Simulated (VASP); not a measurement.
A run of VASP 6.6.1 is set up as follows.

The input INCAR:

```
ALGO = Normal
EDIFF = 1E-6
ENCUT = 600
GGA = PE
GGA_COMPAT = False
ISIF = 2
ISMEAR = 0
LASPH = True
LCHARG = False
LREAL = False
LWAVE = False
NBANDS = 21
NELM = 120
PREC = Accurate
SIGMA = 0.001
```

Contents of KPOINTS:

```
k-points
0
Gamma
  4 4 4
```

Contents of POSCAR:

```
MgZnTe2
1.0
    2.2188780576      1.2810698439      7.3048485520
   -2.2188780576      1.2810698439      7.3048485520
    0.0000000000     -2.5621396877      7.3048485520
Mg Zn Te
1 1 2
Direct
    0.9995231910     -0.0004768090     -0.0004768090
    0.4999328939      0.4999328939      0.4999328939
    0.3789576326      0.3789576326      0.3789576326
    0.8715862825      0.8715862825      0.8715862825
```

Potentials or basis: VASP PAW PBE potentials, release 64 (Mg, Zn, Te).

Command:

```console
$ cat potpaw_PBE.64/Mg/POTCAR potpaw_PBE.64/Zn/POTCAR potpaw_PBE.64/Te/POTCAR > POTCAR
$ mpirun -np 1 vasp_std > vasp.out
```

**Question.** Estimate the largest force.

**Answer.** 0.058 eV/Å.

**Question.** What does it give for the band gap on the k mesh?

**Answer.** 1.34 eV.

**Question.** Predict the pressure.

**Answer.** 1.2 GPa.

Stress tensor (GPa, compression positive):
```
1.30 0.00 0.00
0.00 1.30 0.00
0.00 0.00 0.98
```

Caveat: spin-orbit coupling is left out, which moves the levels of the heavy elements. A k mesh can miss the band edges.

Cost: the PBE single point behind this (4 atoms in its input) took 4 min of wall time on one MPI rank of Intel Xeon 8259CL. The host was shared, so the time is rough.
